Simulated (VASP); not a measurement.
# Al5Ga (P-62m) in VASP: a series of runs

The runs below take Al5Ga through single point, with PBE.

All numbers are computed with VASP 6.6.1; they aren't measurements. Logs are shortened: lines on timing, memory, paths and dates and some standing lists are left out, and cuts for length are marked.

### 1 The cell of the first run

Symmetry: P-62m, No. 189, hexagonal system. Conventional cell: a = 5.211 Å, b = 5.211 Å, c = 4.432 Å, α = 90.00°, β = 90.00°, γ = 120.00°. Within 3.7 Å of Al (site symmetry m2m) lie 10 Al at 2.81 to 3.03 Å and 2 Ga at 2.82 Å. Al (site symmetry -6) has 9 Al at 2.81 to 3.01 Å and 3 Ga at 3.01 Å within 3.7 Å. Within 3.7 Å of Ga (site symmetry -62m) lie 12 Al at 2.82 to 3.01 Å.

The cell was generated, and may not be a known phase.

### 2 Single point, PBE

INCAR reads:

```
PREC = Accurate
ENCUT = 500
EDIFF = 1E-6
ISMEAR = 0
SIGMA = 0.2
LREAL = F
LASPH = T
NELM = 120
ALGO = Normal
ISIF = 2
LWAVE = F
LCHARG = F
GGA = PE
NBANDS = 23
GGA_COMPAT = F
```

KPOINTS reads:

```
Automatic mesh
0
Gamma
  3 3 4
```

POSCAR reads:

```
Al5Ga
1.0
    5.2109848708      0.0000000000      0.0000000000
   -2.6054924354      4.5128452769      0.0000000000
    0.0000000000      0.0000000000      4.4315584422
Al Ga
5 1
Direct
    0.0000000000      0.6638985678      0.0000000000
    0.3333333333      0.6666666667      0.5000000000
    0.6638985678      0.0000000000      0.0000000000
    0.6666666667      0.3333333333      0.5000000000
    0.3361014322      0.3361014322      0.0000000000
    0.0000000000      0.0000000000      0.5000000000
```

Potentials or basis: VASP PAW PBE potentials, release 64 (Al, Ga_d).

The run is started by

```
cat potpaw_PBE.64/Al/POTCAR potpaw_PBE.64/Ga_d/POTCAR > POTCAR
mpirun -np 1 vasp_std > vasp.out
```

OUTCAR:

```text
PREC = Accurate
   ENCUT = 500
   EDIFF = 1E-6
   ISMEAR = 0
   LREAL = F
   LASPH = T
   NELM = 120
   ISIF = 2
   GGA = PE

 ion  position               nearest neighbor table
   1  0.000  0.664  0.000-   2 2.81   2 2.81   4 2.81   4 2.81   6 2.82   6 2.82   5 3.00   5 3.00
                             3 3.00   3 3.00   3 3.03   5 3.03
   2  0.333  0.667  0.500-   1 2.81   1 2.81   3 2.81   3 2.81   5 2.81   5 2.81   6 3.01   4 3.01
                             4 3.01   6 3.01   6 3.01   4 3.01
   3  0.664  0.000  0.000-   4 2.81   4 2.81   2 2.81   2 2.81   6 2.82   6 2.82   5 3.00   1 3.00
                             5 3.00   1 3.00   1 3.03   5 3.03
   4  0.667  0.333  0.500-   3 2.81   3 2.81   1 2.81   1 2.81   5 2.81   5 2.81   6 3.01   2 3.01
                             2 3.01   6 3.01   6 3.01   2 3.01
   5  0.336  0.336  0.000-   4 2.81   4 2.81   2 2.81   2 2.81   6 2.82   6 2.82   1 3.00   1 3.00
                             3 3.00   3 3.00   3 3.03   1 3.03
   6  0.000  0.000  0.500-   3 2.82   3 2.82   5 2.82   1 2.82   1 2.82   5 2.82   2 3.01   4 3.01
                             4 3.01   2 3.01   4 3.01   2 3.01

  LATTYP: Found a hexagonal cell.
 ALAT       =     5.2109848708
 C/A-ratio  =     0.8504262730

  Lattice vectors:

 A1 = (   5.2109848708,   0.0000000000,   0.0000000000)
 A2 = (  -2.6054924354,   4.5128452769,   0.0000000000)
 A3 = (   0.0000000000,   0.0000000000,   4.4315584422)

Analysis of symmetry for initial positions (statically):
=====================================================================
 Subroutine PRICEL returns:
 Original cell was already a primitive cell.

 Routine SETGRP: Setting up the symmetry group for a
 hexagonal supercell.

 Subroutine GETGRP returns: Found 12 space group operations
 (whereof 12 operations were pure point group operations)
 out of a pool of 24 trial point group operations.

The static configuration has the point symmetry D_3h.

Analysis of symmetry for dynamics (positions and initial velocities):
=====================================================================
 Subroutine PRICEL returns:
 Original cell was already a primitive cell.

 Routine SETGRP: Setting up the symmetry group for a
 hexagonal supercell.

 Subroutine GETGRP returns: Found 12 space group operations
 (whereof 12 operations were pure point group operations)
 out of a pool of 24 trial point group operations.

The dynamic configuration has the point symmetry D_3h.

 Subroutine INISYM returns: Found 12 space group operations
 (whereof 12 operations are pure point group operations),
 and found     1 'primitive' translations

----------------------------------------------------------------------------------------

                                     Primitive cell

  volume of cell :     104.2142

  direct lattice vectors                    reciprocal lattice vectors
     5.210984871  0.000000000  0.000000000     0.191902303  0.110794847  0.000000000
    -2.605492435  4.512845277  0.000000000     0.000000000  0.221589693  0.000000000
     0.000000000  0.000000000  4.431558442     0.000000000  0.000000000  0.225654251

  length of vectors
     5.210984871  5.210984871  4.431558442     0.221589693  0.221589693  0.225654251

  position of ions in fractional coordinates (direct lattice)
     0.000000000  0.663898568  0.000000000
     0.333333333  0.666666667  0.500000000
     0.663898568  0.000000000  0.000000000
     0.666666667  0.333333333  0.500000000
     0.336101432  0.336101432  0.000000000
     0.000000000  0.000000000  0.500000000

  ion indices of the primitive-cell ions
   primitive index   ion index
                 1           1
                 2           2
                 3           3
                 4           4
                 5           5
                 6           6

----------------------------------------------------------------------------------------

 KPOINTS: Automatic mesh

Automatic generation of k-mesh.
 Grid dimensions read from file:
 generate k-points for:    3    3    4

 Generating k-lattice:

  Cartesian coordinates                     Fractional coordinates (reciprocal lattice)
     0.063967434  0.036931616  0.000000000     0.333333333  0.000000000  0.000000000
     0.000000000  0.073863231  0.000000000     0.000000000  0.333333333  0.000000000
     0.000000000  0.000000000  0.056413563     0.000000000  0.000000000  0.250000000

  Length of vectors
     0.073863231  0.073863231  0.056413563

  Shift w.r.t. Gamma in fractional coordinates (k-lattice)
     0.000000000  0.000000000  0.000000000

 Subroutine IBZKPT returns following result:
 ===========================================

 Found      9 irreducible k-points:

 Following reciprocal coordinates:
            Coordinates               Weight
  0.000000  0.000000  0.000000      1.000000
  0.333333 -0.000000  0.000000      6.000000
  0.333333  0.333333  0.000000      2.000000
  0.000000  0.000000  0.250000      2.000000
  0.333333 -0.000000  0.250000     12.000000
  0.333333  0.333333  0.250000      4.000000
  0.000000  0.000000  0.500000      1.000000
  0.333333 -0.000000  0.500000      6.000000
  0.333333  0.333333  0.500000      2.000000
   k-points           NKPTS =      9   k-points in BZ     NKDIM =      9   number of bands    NBANDS=     23
   number of dos      NEDOS =    301   number of ions     NIONS =      6
   total plane-waves  NPLWV =  51200
   dimension x,y,z NGX =    40 NGY =   40 NGZ =   32
   dimension x,y,z NGXF=    80 NGYF=   80 NGZF=   64
   ions per type =               5   1
   NGX,Y,Z   is equivalent  to a cutoff of  12.76, 12.76, 12.00 a.u.
   NGXF,Y,Z  is equivalent  to a cutoff of  25.52, 25.52, 24.01 a.u.
 SYSTEM =  unknown system
   PREC   = accura    normal or accurate (medium, high low for compatibility)
   ISTART =      0    job   : 0-new  1-cont  2-samecut
   ICHARG =      2    charge: 1-file 2-atom 10-const
   ISPIN  =      1    spin polarized calculation?
   LNONCOLLINEAR =      F non collinear calculations
   LSORBIT =      F    spin-orbit coupling
   LASPH  =      T    aspherical Exc in radial PAW
   ENCUT  =  500.0 eV  36.75 Ry    6.06 a.u.   9.50  9.50  8.08*2*pi/ulx,y,z
   NELM   =    120;   NELMIN=  2; NELMDL= -5     # of ELM steps
   EDIFF  = 0.1E-05   stopping-criterion for ELM
   LREAL  =      F    real-space projection
   EDIFFG = 0.1E-04   stopping-criterion for IOM
   NSW    =      0    number of steps for IOM
   IBRION =     -1    ionic relax: 0-MD 1-quasi-New 2-CG
   NFREE  =      0    steps in history (QN), initial steepest desc. (CG)
   ISIF   =      2    stress and relaxation
   ISYM   =      2    0-nonsym 1-usesym 2-fastsym
   POTIM  = 0.5000    time-step for ionic-motion
   TEBEG  =    0.0;   TEEND  =   0.0 temperature during run
   PSTRESS=    0.0 pullay stress
   NELECT =      28.0000    total number of electrons
   NUPDOWN=      -1.0000    fix difference up-down
   EMIN   =  10.00;   EMAX   =-10.00  energy-range for DOS
   EFERMI =   0.00;   METHOD = LEGACY
   ISMEAR =     0;   SIGMA  =   0.20  broadening in eV -4-tet -1-fermi 0-gaus
   EFERMI_NEDOS =   21; number of points for ismear=-14 and -15
   IALGO  =     38    algorithm
   IMIX   =      4    mixing-type and parameters
     AMIX     =   0.40;   BMIX     =  1.00
     AMIX_MAG =   1.60;   BMIX_MAG =  1.00
  volume/ion in A,a.u.               =      17.37       117.21
  Fermi-wavevector in a.u.,A,eV,Ry     =   1.056376  1.996262 15.183158  1.115931
  Thomas-Fermi vector in A             =   2.191610
   LORBIT       =      0    0 simple, 1 ext, 2 COOP (PROOUT), +10 PAW based schemes
   GGA     = PE    functional components
   LHFCALC =     F    Hartree Fock is set to
   AEXX    =    0.0000 exact exchange contribution
   IVDW    =     0    specifies the selected vdW correction
   LEPSILON=     F    determine dielectric tensor
   LRPA    =     F    only Hartree local field effects (RPA)
 non-spin polarized calculation
 Gauss-broadening in eV      SIGMA  =   0.20
  energy-cutoff  :      500.00
  volume of cell :      104.21
 maximum number of plane-waves:      2668
 NGX is ok and might be reduce to    40
   NGX = 19   NGY = 19   NGZ = 17

 number of electron      28.0000000 magnetization

 Free energy of the ion-electron system (eV)
  ---------------------------------------------------
  ext. energy  EPLUGINS =         0.00000000
  ---------------------------------------------------
  free energy    TOTEN  =       -21.01599497 eV

  energy without entropy =      -20.98432475  energy(sigma->0) =      -21.00015986

 E-fermi :   7.2039     XC(G=0): -10.2454

 val. band max:        6.9781148650   @ k =   0.0000   0.0000   0.2500
 cond. band min:       7.2910160000   @ k =   0.3333   0.3333   0.5000
 fundamental gap:      0.3129011350
 Fermi energy:         7.2038684469

 k-point     1 :       0.0000    0.0000    0.0000
  band No.  band energies     occupation
      1      -7.5509      2.00000
      2      -7.5509      2.00000
      3      -7.5427      2.00000
      4      -7.5349      2.00000
      5      -7.5349      2.00000
      6      -3.6820      2.00000
[... 15 lines left out ...]
     22      11.6773      0.00000
     23      11.7376      0.00000

 k-point     2 :       0.3333   -0.0000    0.0000
  band No.  band energies     occupation
      1      -7.5523      2.00000
      2      -7.5473      2.00000
      3      -7.5408      2.00000
      4      -7.5363      2.00000
      5      -7.5353      2.00000
      6      -2.8773      2.00000
[... 15 lines left out ...]
     22      11.4745      0.00000
     23      12.7963      0.00000

 k-point     3 :       0.3333    0.3333    0.0000
  band No.  band energies     occupation
      1      -7.5492      2.00000
      2      -7.5492      2.00000
      3      -7.5401      2.00000
      4      -7.5362      2.00000
      5      -7.5362      2.00000
      6      -1.5408      2.00000
[... 15 lines left out ...]
     22      12.8750      0.00000
     23      12.8769      0.00000

 k-point     4 :       0.0000    0.0000    0.2500
  band No.  band energies     occupation
      1      -7.5504      2.00000
      2      -7.5504      2.00000
      3      -7.5382      2.00000
      4      -7.5382      2.00000
      5      -7.5336      2.00000
      6      -3.2110      2.00000
[... 15 lines left out ...]
     22      14.6527      0.00000
     23      14.7679      0.00000

 k-point     5 :       0.3333   -0.0000    0.2500
  band No.  band energies     occupation
      1      -7.5515      2.00000
      2      -7.5469      2.00000
      3      -7.5405      2.00000
      4      -7.5387      2.00000
      5      -7.5314      2.00000
      6      -2.4085      2.00000
[... 15 lines left out ...]
     22      11.9748      0.00000
     23      12.5718      0.00000

 k-point     6 :       0.3333    0.3333    0.2500
  band No.  band energies     occupation
      1      -7.5486      2.00000
      2      -7.5486      2.00000
      3      -7.5402      2.00000
      4      -7.5402      2.00000
      5      -7.5305      2.00000
      6      -1.0886      2.00000
[... 15 lines left out ...]
     22      12.4635      0.00000
     23      12.4635      0.00000

 k-point     7 :       0.0000    0.0000    0.5000
  band No.  band energies     occupation
      1      -7.5498      2.00000
      2      -7.5498      2.00000
      3      -7.5415      2.00000
      4      -7.5415      2.00000
      5      -7.5247      2.00000
      6      -1.9530      2.00000
[... 15 lines left out ...]
     22      17.4285      0.00000
     23      17.4851      0.00000

 k-point     8 :       0.3333   -0.0000    0.5000
  band No.  band energies     occupation
      1      -7.5508      2.00000
      2      -7.5465      2.00000
      3      -7.5446      2.00000
      4      -7.5422      2.00000
      5      -7.5221      2.00000
      6      -1.1735      2.00000
[... 15 lines left out ...]
     22      12.7501      0.00000
     23      12.9693      0.00000

 k-point     9 :       0.3333    0.3333    0.5000
  band No.  band energies     occupation
      1      -7.5481      2.00000
      2      -7.5481      2.00000
      3      -7.5443      2.00000
      4      -7.5443      2.00000
      5      -7.5210      2.00000
      6      -0.0489      2.00000
[... 15 lines left out ...]
     22      13.8832      0.00000
     23      13.8832      0.00000

------------------------ aborting loop because EDIFF is reached ----------------------------------------

  FORCE on cell =-STRESS in cart. coord.  units (eV):
  Direction    XX          YY          ZZ          XY          YZ          ZX
  --------------------------------------------------------------------------------------
  -------------------------------------------------------------------------------------
  Total       -0.3182364     -0.3182364     -0.2741484      0.0000000      0.0000000      0.0000000
  in kB       -4.8925322     -4.8925322     -4.2147278      0.0000000      0.0000000      0.0000000
  external PRESSURE =      -4.6665974 kB  Pullay stress =       0.0000000 kB

 VOLUME and BASIS-vectors are now :
 -----------------------------------------------------------------------------
  energy-cutoff  :      500.00
  volume of cell :      104.21
      direct lattice vectors                 reciprocal lattice vectors
     5.210984871  0.000000000  0.000000000     0.191902303  0.110794847  0.000000000
    -2.605492435  4.512845277  0.000000000     0.000000000  0.221589693  0.000000000
     0.000000000  0.000000000  4.431558442     0.000000000  0.000000000  0.225654251

 POSITION                                       TOTAL-FORCE (eV/Angst)
 -----------------------------------------------------------------------------------
     -1.72978      2.99607      0.00000        -0.006066      0.010506     -0.000000
     -0.00000      3.00856      2.21578         0.000000      0.000000     -0.000000
      3.45957      0.00000      0.00000         0.012131      0.000000     -0.000000
      2.60549      1.50428      2.21578         0.000000      0.000000     -0.000000
      0.87571      1.51677      0.00000        -0.006066     -0.010506      0.000000
      0.00000      0.00000      2.21578         0.000000      0.000000     -0.000000
 -----------------------------------------------------------------------------------
    total drift:                               -0.000000     -0.000000      0.000000

  FREE ENERGIE OF THE ION-ELECTRON SYSTEM (eV)
  ---------------------------------------------------
  free  energy   TOTEN  =       -21.0159949742 eV

  energy  without entropy=      -20.9843247549  energy(sigma->0) =      -21.00015986
```

It took 24 s on 1 thread of Intel Xeon 8481C, shared host; peak memory 0.21 GiB.

Results:

| Property | Result |
| --- | --- |
| Free energy | -21.0160 eV |
| Pressure | -0.5 GPa |
| Largest force | 0.012 eV/Å |
| Band gap on the k mesh | zero (bands 14 and 15 overlap by 2.38 eV) |

Forces on the atoms (eV/Å):
```
Al  -0.006  0.011  0.000
Al   0.000  0.000  0.000
Al   0.012  0.000  0.000
Al   0.000  0.000  0.000
Al  -0.006 -0.011  0.000
Ga   0.000  0.000  0.000
```

Levels at points of the mesh, in eV from the Fermi level:
| k point | band 10 | band 11 | band 12 | band 13 | band 14 | band 15 | band 16 | band 17 | band 18 | band 19 |
| --- | --- | --- | --- | --- | --- | --- | --- | --- | --- | --- |
| (0.00, 0.00, 0.00) | -3.76 | -3.71 | -3.12 | -3.12 | -2.84 | 2.42 | 2.44 | 2.71 | 2.71 | 3.53 |
| (0.00, 0.00, 0.50) | -2.39 | -2.36 | -2.36 | -1.52 | -1.47 | -1.47 | -1.31 | -1.31 | -1.16 | -1.16 |

Caveat: the k points lie up to 0.46 Å⁻¹ apart, too coarse for converged energies and pressures of a metal.

(Continued in part 2 of 2.)

The gap in the log of VASP goes by the Fermi energy; the results here count the filled bands.